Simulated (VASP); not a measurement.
# Nb (Im-3m) in VASP: a series of runs

The runs below take Nb through single point, with PBE.

All numbers are computed with VASP 6.6.1; they aren't measurements. Logs are shortened: lines on timing, memory, paths and dates and some standing lists are left out, and cuts for length are marked.

**1. The cell of the first run**

The structure is cubic, space group Im-3m (No. 229). The conventional cell has a = 3.328 Å, b = 3.328 Å, c = 3.328 Å, α = 90.00°, β = 90.00°, γ = 90.00°. Nb (site symmetry m-3m) has 14 Nb at 2.88 to 3.33 Å within 3.8 Å.

**2. Single point, PBE**

Contents of INCAR:

```
SYSTEM = Nb
  PREC = Accurate
  ENCUT = 500
  EDIFF = 1E-6
  ISMEAR = -1
  SIGMA = 0.05
  LREAL = .FALSE.
  LASPH = .TRUE.
  NELM = 120
  ALGO = Normal
  ISIF = 2
  LWAVE = .FALSE.
  LCHARG = .FALSE.
  GGA = PE
  NBANDS = 12
  GGA_COMPAT = .FALSE.
```

Contents of KPOINTS:

```
regular mesh
0
G
  16 16 16
  0 0 0
```

Contents of POSCAR:

```
Nb
1.0
   -1.6639500000      1.6639500000      1.6639500000
    1.6639500000     -1.6639500000      1.6639500000
    1.6639500000      1.6639500000     -1.6639500000
Nb
1
Direct
    0.0000000000      0.0000000000      0.0000000000
```

Potentials or basis: VASP PAW PBE potentials, release 64 (Nb_sv).

Command:

```console
> cat potpaw_PBE.64/Nb_sv/POTCAR > POTCAR
> mpirun -np 1 vasp_std > vasp.out
```

OUTCAR:

```text
SYSTEM = Nb
   PREC = Accurate
   ENCUT = 500
   EDIFF = 1E-6
   ISMEAR = -1
   LREAL = .FALSE.
   LASPH = .TRUE.
   NELM = 120
   ISIF = 2
   GGA = PE

 ion  position               nearest neighbor table
   1  0.000  0.000  0.000-

  LATTYP: Found a body centered cubic cell.
 ALAT       =     3.3279000000

  Lattice vectors:

 A1 = (  -1.6639500000,   1.6639500000,   1.6639500000)
 A2 = (   1.6639500000,  -1.6639500000,   1.6639500000)
 A3 = (   1.6639500000,   1.6639500000,  -1.6639500000)

Analysis of symmetry for initial positions (statically):
=====================================================================
 Subroutine PRICEL returns:
 Original cell was already a primitive cell.

 Routine SETGRP: Setting up the symmetry group for a
 body centered cubic supercell.

 Subroutine GETGRP returns: Found 48 space group operations
 (whereof 48 operations were pure point group operations)
 out of a pool of 48 trial point group operations.

The static configuration has the point symmetry O_h .

Analysis of symmetry for dynamics (positions and initial velocities):
=====================================================================
 Subroutine PRICEL returns:
 Original cell was already a primitive cell.

 Routine SETGRP: Setting up the symmetry group for a
 body centered cubic supercell.

 Subroutine GETGRP returns: Found 48 space group operations
 (whereof 48 operations were pure point group operations)
 out of a pool of 48 trial point group operations.

The dynamic configuration has the point symmetry O_h .

 Subroutine INISYM returns: Found 48 space group operations
 (whereof 48 operations are pure point group operations),
 and found     1 'primitive' translations

----------------------------------------------------------------------------------------

                                     Primitive cell

  volume of cell :      18.4281

  direct lattice vectors                    reciprocal lattice vectors
    -1.663950000  1.663950000  1.663950000     0.000000000  0.300489798  0.300489798
     1.663950000 -1.663950000  1.663950000     0.300489798  0.000000000  0.300489798
     1.663950000  1.663950000 -1.663950000     0.300489798  0.300489798  0.000000000

  length of vectors
     2.882045941  2.882045941  2.882045941     0.424956748  0.424956748  0.424956748

[... 76 lines left out ...]
   ENCUT  =  500.0 eV  36.75 Ry    6.06 a.u.   5.25  5.25  5.25*2*pi/ulx,y,z
   NELM   =    120;   NELMIN=  2; NELMDL= -5     # of ELM steps
   EDIFF  = 0.1E-05   stopping-criterion for ELM
   LREAL  =      F    real-space projection
   EDIFFG = 0.1E-04   stopping-criterion for IOM
   NSW    =      0    number of steps for IOM
   IBRION =     -1    ionic relax: 0-MD 1-quasi-New 2-CG
   NFREE  =      0    steps in history (QN), initial steepest desc. (CG)
   ISIF   =      2    stress and relaxation
   ISYM   =      2    0-nonsym 1-usesym 2-fastsym
   POTIM  = 0.5000    time-step for ionic-motion
   TEBEG  =    0.0;   TEEND  =   0.0 temperature during run
   PSTRESS=    0.0 pullay stress
   NELECT =      13.0000    total number of electrons
   NUPDOWN=      -1.0000    fix difference up-down
   EMIN   =  10.00;   EMAX   =-10.00  energy-range for DOS
   EFERMI =   0.00;   METHOD = LEGACY
   ISMEAR =    -1;   SIGMA  =   0.05  broadening in eV -4-tet -1-fermi 0-gaus
   EFERMI_NEDOS =   21; number of points for ismear=-14 and -15
   IALGO  =     38    algorithm
   IMIX   =      4    mixing-type and parameters
     AMIX     =   0.40;   BMIX     =  1.00
     AMIX_MAG =   1.60;   BMIX_MAG =  1.00
  volume/ion in A,a.u.               =      18.43       124.36
  Fermi-wavevector in a.u.,A,eV,Ry     =   1.457345  2.753983 28.896790  2.123854
  Thomas-Fermi vector in A             =   2.574157
   LORBIT       =      0    0 simple, 1 ext, 2 COOP (PROOUT), +10 PAW based schemes
   GGA     = PE    functional components
   LHFCALC =     F    Hartree Fock is set to
   AEXX    =    0.0000 exact exchange contribution
   IVDW    =     0    specifies the selected vdW correction
   LEPSILON=     F    determine dielectric tensor
   LRPA    =     F    only Hartree local field effects (RPA)
 non-spin polarized calculation
  energy-cutoff  :      500.00
  volume of cell :       18.43
 maximum number of plane-waves:       484
 NGX is ok and might be reduce to    24

 number of electron      12.9999999 magnetization

 Free energy of the ion-electron system (eV)
  ---------------------------------------------------
  ext. energy  EPLUGINS =         0.00000000
  ---------------------------------------------------
  free energy    TOTEN  =       -10.22014480 eV

  energy without entropy =      -10.20772494  energy(sigma->0) =      -10.21393487

 E-fermi :  10.8728     XC(G=0): -12.3817

 val. band max:       10.8625207216   @ k =  -0.2500   0.3125   0.1250
 cond. band min:      10.8809780576   @ k =   0.1250   0.0000   0.0000
 fundamental gap:      0.0184573360
 Fermi energy:        10.8727723351

 k-point     1 :       0.0000    0.0000    0.0000
  band No.  band energies     occupation
      1     -43.5304      2.00000
      2     -18.8752      2.00000
      3     -18.8752      2.00000
      4     -18.8752      2.00000
      5       4.9618      2.00000
      6      11.2384      0.00133
      7      11.2384      0.00133
      8      11.2384      0.00133
      9      14.0726      0.00000
     10      14.0726      0.00000
     11      25.0187      0.00000
     12      25.0187      0.00000
[... 331 lines left out ...]
 k-point    24 :       0.2500    0.1875    0.0000
  band No.  band energies     occupation
      1     -43.3329      2.00000
      2     -19.8662      2.00000
      3     -19.2840      2.00000
      4     -18.9844      2.00000
      5       8.1795      2.00000
      6       9.6263      2.00000
      7      10.4313      1.99971
      8      13.5166      0.00000
      9      14.8052      0.00000
     10      16.6174      0.00000
     11      23.6734      0.00000
     12      25.2612      0.00000

 [... further k-points ...]
[... 5 lines left out ...]
  --------------------------------------------------------------------------------------
  -------------------------------------------------------------------------------------
  Total       -0.3664236     -0.3664236     -0.3664236      0.0000000      0.0000000     -0.0000000
  in kB      -31.8576131    -31.8576131    -31.8576131      0.0000000      0.0000000     -0.0000000
  external PRESSURE =     -31.8576131 kB  Pullay stress =       0.0000000 kB

 VOLUME and BASIS-vectors are now :
 -----------------------------------------------------------------------------
  energy-cutoff  :      500.00
  volume of cell :       18.43
      direct lattice vectors                 reciprocal lattice vectors
    -1.663950000  1.663950000  1.663950000     0.000000000  0.300489798  0.300489798
     1.663950000 -1.663950000  1.663950000     0.300489798  0.000000000  0.300489798
     1.663950000  1.663950000 -1.663950000     0.300489798  0.300489798  0.000000000

 POSITION                                       TOTAL-FORCE (eV/Angst)
 -----------------------------------------------------------------------------------
      0.00000      0.00000      0.00000         0.000000     -0.000000      0.000000
 -----------------------------------------------------------------------------------
    total drift:                                0.000000      0.000000     -0.000000

  FREE ENERGIE OF THE ION-ELECTRON SYSTEM (eV)
  ---------------------------------------------------
  free  energy   TOTEN  =       -10.2201447970 eV

  energy  without entropy=      -10.2077249399  energy(sigma->0) =      -10.21393487
```

Run time: 15 s. Hardware: 1 thread of Intel Xeon 8481C, shared host; peak memory 0.16 GiB.

What came out:

| Item | Value |
| --- | --- |
| Free energy | -10.2201 eV |
| Pressure | -3.2 GPa |
| Band gap on the k mesh | zero (an odd number of electrons rules out a gap without spin polarisation) |

Caveat: the cell stands under tension.

**3. Single point, PBE, collinear spin**

Contents of INCAR:

```
  PREC = Accurate
  ENCUT = 500
  EDIFF = 1E-6
  ISMEAR = -1
  SIGMA = 0.05
  LREAL = F
  LASPH = T
  NELM = 200
  ALGO = Normal
  ISIF = 2
  LWAVE = F
  LCHARG = T
  ISPIN = 2
  MAGMOM = 0.6
  LORBIT = 11
  NUPDOWN = 0.6
  LMAXMIX = 4
  GGA = PE
  LELF = T
  LVHAR = T
  NBANDS = 16
  GGA_COMPAT = F
```

Contents of KPOINTS:

```
regular mesh
0
Gamma
  16 16 16
```

POSCAR is that of step 2.

Potentials or basis: VASP PAW PBE potentials, release 64 (Nb_sv).

Command:

```console
> cat potpaw_PBE.64/Nb_sv/POTCAR > POTCAR
> mpirun -np 1 vasp_std > vasp.out
```

OUTCAR:

```text
PREC = Accurate
   ENCUT = 500
   EDIFF = 1E-6
   ISMEAR = -1
   LREAL = F
   LASPH = T
   NELM = 200
   ISIF = 2
   ISPIN = 2
   LORBIT = 11
   NUPDOWN = 0.6
   GGA = PE

 ion  position               nearest neighbor table
   1  0.000  0.000  0.000-

  LATTYP: Found a body centered cubic cell.
 ALAT       =     3.3279000000

  Lattice vectors:

 A1 = (  -1.6639500000,   1.6639500000,   1.6639500000)
 A2 = (   1.6639500000,  -1.6639500000,   1.6639500000)
 A3 = (   1.6639500000,   1.6639500000,  -1.6639500000)

Analysis of symmetry for initial positions (statically):
=====================================================================
 Subroutine PRICEL returns:
 Original cell was already a primitive cell.

 Routine SETGRP: Setting up the symmetry group for a
 body centered cubic supercell.

 Subroutine GETGRP returns: Found 48 space group operations
 (whereof 48 operations were pure point group operations)
 out of a pool of 48 trial point group operations.

The static configuration has the point symmetry O_h .

Analysis of symmetry for dynamics (positions and initial velocities):
[... 183 lines left out ...]
      2     -19.0077      1.00000
      3     -19.0077      1.00000
      4     -19.0077      1.00000
      5       4.7516      1.00000
      6      11.0233      0.99878
[... 435 lines left out ...]
      5       7.9729      1.00000
      6       9.4289      1.00000
[... 8 lines left out ...]
     15      33.5069      0.00000
     16      36.3066      0.00000

 [... further k-points ...]

 spin component 2

 k-point     1 :       0.0000    0.0000    0.0000
  band No.  band energies     occupation
      1     -43.4112      1.00000
      2     -18.7467      1.00000
      3     -18.7467      1.00000
      4     -18.7467      1.00000
      5       5.1847      1.00000
      6      11.4595      0.00000
[... 435 lines left out ...]
      5       8.3956      1.00000
      6       9.8296      1.00000
[... 8 lines left out ...]
     15      33.9192      0.00000
     16      36.7665      0.00000

 [... further k-points ...]
[... 5 lines left out ...]
  --------------------------------------------------------------------------------------
  -------------------------------------------------------------------------------------
  Total       -0.1575151     -0.1575151     -0.1575151      0.0000000      0.0000000     -0.0000000
  in kB      -13.6946818    -13.6946818    -13.6946818      0.0000000      0.0000000     -0.0000000
  external PRESSURE =     -13.6946818 kB  Pullay stress =       0.0000000 kB

 VOLUME and BASIS-vectors are now :
 -----------------------------------------------------------------------------
  energy-cutoff  :      500.00
  volume of cell :       18.43
      direct lattice vectors                 reciprocal lattice vectors
    -1.663950000  1.663950000  1.663950000     0.000000000  0.300489798  0.300489798
     1.663950000 -1.663950000  1.663950000     0.300489798  0.000000000  0.300489798
     1.663950000  1.663950000 -1.663950000     0.300489798  0.300489798  0.000000000

 POSITION                                       TOTAL-FORCE (eV/Angst)
 -----------------------------------------------------------------------------------
      0.00000      0.00000      0.00000         0.000000     -0.000000      0.000000
 -----------------------------------------------------------------------------------
    total drift:                                0.000000      0.000000      0.000000

  FREE ENERGIE OF THE ION-ELECTRON SYSTEM (eV)
  ---------------------------------------------------
  free  energy   TOTEN  =       -10.1562942086 eV

  energy  without entropy=      -10.1466912920  energy(sigma->0) =      -10.15149275

 total charge

# of ion       s       p       d       tot
------------------------------------------
    1        2.218   5.998   2.474  10.690

 magnetization (x)

# of ion       s       p       d       tot
------------------------------------------
    1        0.008   0.033   0.330   0.370
```

Wall time 51 s (1 thread of Intel Xeon 8481C, shared host); peak memory 0.19 GiB.

Results:

| Property | Result |
| --- | --- |
| Free energy | -10.1563 eV |
| Pressure | -1.4 GPa |
| Net moment | 0.60 μB per cell |
| Site moments | Nb +0.37 μB |
| Valence electrons inside the program's atomic spheres | Nb 10.69 |

Caveat: the total moment is fixed, so each spin has its own Fermi level and the state may be an excited one.
